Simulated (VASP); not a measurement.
# Zn16HSe16 (a cell with a defect) in VASP: single point with PBE

Aim: the single point of Zn16HSe16 (a cell with a defect) with PBE.

Everything below comes from runs of VASP 6.6.1. Logs are shortened: lines on timing, memory, paths and dates and some standing lists are left out, and cuts for length are marked.

## 1. The cell of the first run

The cell holds a defect, 33 atoms: a = 9.812 Å, b = 9.812 Å, c = 9.812 Å, α = 109.47°, β = 109.47°, γ = 109.47°.

## 2. Single point, PBE

INCAR

```
SYSTEM = Zn16HSe16
PREC = Accurate
ENCUT = 400
EDIFF = 1E-6
ISMEAR = -1
SIGMA = 0.01
LREAL = Auto
LASPH = .True.
NELM = 120
ALGO = Normal
ISIF = 2
LWAVE = .False.
LCHARG = .False.
GGA = PE
NELECT = 288.0
NBANDS = 166
GGA_COMPAT = .False.
```

KPOINTS

```
Automatic mesh
0
Gamma
  1 1 1
  0 0 0
```

POSCAR

```
Zn16HSe16
1.0
   -5.6648850000      5.6648850000     -5.6648850000
    5.6648850000      5.6648850000      5.6648850000
    5.6648850000     -5.6648850000     -5.6648850000
Zn Se H
16 16 1
Direct
    0.0022901612      0.0018928893     -0.0008966643
    0.0079355539      0.2503889311      0.7540974795
    0.0060831773      0.5005412290      0.5044492518
    0.0023607717      0.7460235292      0.2536224478
    0.2496154820     -0.0054876666      0.7471902784
    0.2112673955      0.2504267960      0.5015453094
    0.2507953824      0.4989591139      0.2476465100
    0.2586028666      0.7548677511      0.0055832554
    0.5052832494     -0.0166171070      0.5003394597
    0.5135789164      0.2504183227      0.2219311601
    0.5054871370      0.5063191927      0.0031115371
    0.5066801886      0.7547892852      0.7579727567
    0.7559068719      0.0001744960      0.2542600600
    0.7550552218      0.2503408277     -0.0054449472
    0.7721088778      0.5175150069      0.7674928970
    0.7541954515      0.7458056960      0.5011153801
    0.0047040672     -0.0041806674      0.2488024029
    0.0047625856      0.2504192053     -0.0002068003
    0.0121785350      0.5025552152      0.7565390118
    0.0022370269      0.7458194650      0.5009776898
    0.2521469544      0.0002307196     -0.0004571143
    0.2588751581      0.2504169988      0.7545493863
    0.2592539831      0.5049841259      0.5033899188
    0.2520911722      0.7496160999      0.2514325534
    0.5016527255     -0.0002508436      0.7504284730
    0.5631176979      0.2503929029      0.4957809382
    0.5022906025      0.5005564985      0.2497289001
    0.5067043726      0.7549400385      0.0054942863
    0.7601938963     -0.0019008329      0.5043643428
    0.7661832500      0.2503595395      0.2457010160
    0.7522953246      0.5010363847      0.0011911981
    0.7528633856      0.7512540855      0.7522616081
    0.4050346124      0.2494808809      0.4280602342
```

Potentials or basis: VASP PAW PBE potentials, release 64 (Zn, Se, H).

Command:

```
$ cat potpaw_PBE.64/Zn/POTCAR potpaw_PBE.64/Se/POTCAR potpaw_PBE.64/H/POTCAR > POTCAR
$ mpirun -np 1 vasp_gam > vasp.out
```

OUTCAR:

```text
SYSTEM = Zn16HSe16
   PREC = Accurate
   ENCUT = 400
   EDIFF = 1E-6
   ISMEAR = -1
   LREAL = Auto
   LASPH = .True.
   NELM = 120
   ISIF = 2
   GGA = PE
   NELECT = 288.0

 ion  position               nearest neighbor table
   1  0.002  0.002  0.999-  18 2.43  32 2.44  21 2.46  17 2.46
   2  0.008  0.250  0.754-  18 2.42  29 2.45  19 2.45  22 2.46
   3  0.006  0.501  0.504-  20 2.43  19 2.45  30 2.45  23 2.47
   4  0.002  0.746  0.254-  20 2.43  31 2.45  24 2.45  17 2.46
   5  0.250  0.995  0.747-  20 2.43  25 2.45  21 2.45  22 2.46
   6  0.211  0.250  0.502-  22 2.37  23 2.37  17 2.38
   7  0.251  0.499  0.248-  18 2.43  24 2.44  27 2.46  23 2.46
   8  0.259  0.755  0.006-  28 2.43  19 2.45  21 2.45  24 2.45
   9  0.505  0.983  0.500-  24 2.41  25 2.42  29 2.44  26 2.51
  10  0.514  0.250  0.222-  30 2.41  27 2.42  21 2.42  26 2.57
  11  0.505  0.506  0.003-  28 2.43  31 2.45  27 2.45  22 2.46
  12  0.507  0.755  0.758-  28 2.43  25 2.45  32 2.45  23 2.46
[... 18 lines left out ...]
  31  0.752  0.501  0.001-  15 2.42   4 2.45  11 2.45  14 2.45
  32  0.753  0.751  0.752-  15 2.41   1 2.44  12 2.45  16 2.45
  33  0.405  0.249  0.428-  26 1.47

  LATTYP: Found a body centered cubic cell.
 ALAT       =    11.3297700000

  Lattice vectors:

 A1 = (  -5.6648850000,   5.6648850000,  -5.6648850000)
 A2 = (   5.6648850000,   5.6648850000,   5.6648850000)
 A3 = (   5.6648850000,  -5.6648850000,  -5.6648850000)

Analysis of symmetry for initial positions (statically):
=====================================================================
 Subroutine PRICEL returns:
 Original cell was already a primitive cell.

 Routine SETGRP: Setting up the symmetry group for a
 body centered cubic supercell.

 Subroutine GETGRP returns: Found  1 space group operations
 (whereof  1 operations were pure point group operations)
 out of a pool of 48 trial point group operations.

The static configuration has the point symmetry C_1 .

Analysis of symmetry for dynamics (positions and initial velocities):
=====================================================================
 Subroutine PRICEL returns:
 Original cell was already a primitive cell.

 Routine SETGRP: Setting up the symmetry group for a
 body centered cubic supercell.

 Subroutine GETGRP returns: Found  1 space group operations
 (whereof  1 operations were pure point group operations)
 out of a pool of 48 trial point group operations.

The dynamic configuration has the point symmetry C_1 .

[... 139 lines left out ...]
   NSW    =      0    number of steps for IOM
   IBRION =     -1    ionic relax: 0-MD 1-quasi-New 2-CG
   NFREE  =      0    steps in history (QN), initial steepest desc. (CG)
   ISIF   =      2    stress and relaxation
   ISYM   =      2    0-nonsym 1-usesym 2-fastsym
   POTIM  = 0.5000    time-step for ionic-motion
   TEBEG  =    0.0;   TEEND  =   0.0 temperature during run
   PSTRESS=    0.0 pullay stress
   NELECT =     288.0000    total number of electrons
   NUPDOWN=      -1.0000    fix difference up-down
   EMIN   =  10.00;   EMAX   =-10.00  energy-range for DOS
   EFERMI =   0.00;   METHOD = LEGACY
   ISMEAR =    -1;   SIGMA  =   0.01  broadening in eV -4-tet -1-fermi 0-gaus
   EFERMI_NEDOS =   21; number of points for ismear=-14 and -15
   IALGO  =     38    algorithm
   IMIX   =      4    mixing-type and parameters
     AMIX     =   0.40;   BMIX     =  1.00
     AMIX_MAG =   1.60;   BMIX_MAG =  1.00
  volume/ion in A,a.u.               =      22.04       148.70
  Fermi-wavevector in a.u.,A,eV,Ry     =   1.202249  2.271922 19.665910  1.445404
  Thomas-Fermi vector in A             =   2.338036
   LORBIT       =      0    0 simple, 1 ext, 2 COOP (PROOUT), +10 PAW based schemes
   GGA     = PE    functional components
   LHFCALC =     F    Hartree Fock is set to
   AEXX    =    0.0000 exact exchange contribution
   IVDW    =     0    specifies the selected vdW correction
   LEPSILON=     F    determine dielectric tensor
   LRPA    =     F    only Hartree local field effects (RPA)
 non-spin polarized calculation
  energy-cutoff  :      400.00
  volume of cell :      727.17
 maximum number of plane-waves:      6558
 NGX is ok and might be reduce to    64
   NGX = 31   NGY = 31   NGZ = 31

 number of electron     287.9999976 magnetization

 Free energy of the ion-electron system (eV)
  ---------------------------------------------------
  ext. energy  EPLUGINS =         0.00000000
  ---------------------------------------------------
  free energy    TOTEN  =       -98.66287890 eV

  energy without entropy =      -98.66287890  energy(sigma->0) =      -98.66287890

 E-fermi :   1.9894     XC(G=0):  -9.2920

 val. band max:        1.6841586504   @ k =   0.0000   0.0000   0.0000
 cond. band min:       2.9581748282   @ k =   0.0000   0.0000   0.0000
 fundamental gap:      1.2740161778
 Fermi energy:         1.9894019338

 k-point     1 :       0.0000    0.0000    0.0000
  band No.  band energies     occupation
      1     -11.9561      2.00000
      2     -11.4599      2.00000
      3     -10.8839      2.00000
      4     -10.8816      2.00000
      5     -10.8788      2.00000
      6     -10.7910      2.00000
[... 148 lines left out ...]
    155       5.7517      0.00000
    156       5.7865      0.00000
 [bands above 156 left out]

------------------------ aborting loop because EDIFF is reached ----------------------------------------

  FORCE on cell =-STRESS in cart. coord.  units (eV):
  Direction    XX          YY          ZZ          XY          YZ          ZX
  --------------------------------------------------------------------------------------
  -------------------------------------------------------------------------------------
  Total        9.8144142      9.7905613      8.8405686     -1.2617907     -0.4138590      0.4449485
  in kB       21.6242812     21.5717258     19.4785890     -2.7801269     -0.9118632      0.9803632
  external PRESSURE =      20.8915320 kB  Pullay stress =       0.0000000 kB

 VOLUME and BASIS-vectors are now :
 -----------------------------------------------------------------------------
  energy-cutoff  :      400.00
  volume of cell :      727.17
      direct lattice vectors                 reciprocal lattice vectors
    -5.664885000  5.664885000 -5.664885000     0.000000000  0.088263045 -0.088263045
     5.664885000  5.664885000  5.664885000     0.088263045  0.088263045  0.000000000
     5.664885000 -5.664885000 -5.664885000     0.088263045  0.000000000 -0.088263045

 POSITION                                       TOTAL-FORCE (eV/Angst)
 -----------------------------------------------------------------------------------
      5.65756     -5.63611     -5.66206         0.000307      0.021921     -0.021126
      5.64535     -2.80850     -2.89841        -0.015905      0.015593      0.012294
      5.65869      0.01232     -0.05660        -0.020488      0.009824      0.014187
      5.64951      2.80277      2.77602        -0.020319      0.001689     -0.010884
      8.45250      2.81509     -0.01299        -0.009083     -0.017885     -0.016710
      3.06303     -0.22575     -2.61936         0.074998     -0.077414      0.029622
[... 25 lines left out ...]
      4.25236      4.25918     -4.27059         0.005870      0.030172      0.006044
      1.54372      1.28284     -3.30611         0.447941     -0.449275      0.343368
 -----------------------------------------------------------------------------------
    total drift:                               -0.005563      0.013270     -0.038847

  FREE ENERGIE OF THE ION-ELECTRON SYSTEM (eV)
  ---------------------------------------------------
  free  energy   TOTEN  =       -98.6628788972 eV

  energy  without entropy=      -98.6628788972  energy(sigma->0) =      -98.66287890
```

stdout:

```text
POSCAR found type information on POSCAR ZnSeH
 POSCAR found :  3 types and      33 ions
 scaLAPACK will be used
 LDA part: xc-table for (Slater+PW92), standard interpolation
 POSCAR, INCAR and KPOINTS ok, starting setup
 FFT: planning ... GRIDC
 FFT: planning ... GRID_SOFT
 FFT: planning ... GRID
 WAVECAR not read
 entering main loop
 the old and the new charge density differ
 old charge density:   289.00000 new  288.00000
    0.201E+01
```

Run time: 4 min. Hardware: 1 thread of Intel Xeon 8481C, shared host; peak memory 0.57 GiB.

Results:

* Free energy: -98.6629 eV
* Largest force: 0.721 eV/Å

Forces in eV/Å, atoms in the order of the input:
```
Zn   0.000  0.022 -0.021
Zn  -0.016  0.016  0.012
Zn  -0.020  0.010  0.014
Zn  -0.020  0.002 -0.011
Zn  -0.009 -0.018 -0.017
Zn   0.075 -0.077  0.030
Zn  -0.021 -0.002 -0.021
Zn   0.000 -0.007 -0.001
Zn  -0.023 -0.010 -0.003
Zn  -0.074  0.073 -0.100
Zn   0.017  0.008 -0.018
Zn  -0.001  0.021 -0.010
Zn  -0.010  0.020  0.015
Zn  -0.036  0.036 -0.001
Zn   0.008  0.021 -0.003
Zn   0.006  0.000 -0.001
Se  -0.031  0.015 -0.010
Se  -0.027  0.027 -0.011
Se  -0.019 -0.001  0.017
Se   0.002 -0.001 -0.008
Se   0.004  0.030 -0.025
Se  -0.001  0.003 -0.028
Se  -0.013  0.031 -0.011
Se  -0.032 -0.005  0.007
Se  -0.010  0.013 -0.012
Se  -0.103  0.101 -0.084
Se  -0.029 -0.001 -0.025
Se  -0.001  0.002 -0.007
Se   0.004  0.020  0.017
Se  -0.062  0.061 -0.024
Se  -0.013  0.011 -0.010
Se   0.006  0.030  0.006
H    0.448 -0.449  0.343
```

Levels at points of the mesh, in eV from the Fermi level:
| k point | band 142 | band 143 | band 144 | band 145 | band 146 | band 147 |
| --- | --- | --- | --- | --- | --- | --- |
| (0.00, 0.00, 0.00) | -0.37 | -0.31 | -0.31 | 0.97 | 2.19 | 2.51 |

Caveat: the k points lie up to 0.78 Å⁻¹ apart; the cell carries a net charge on a neutralising background, which shifts energy and pressure; the cell is charged against a uniform background, so pressure and absolute levels hang on convention.
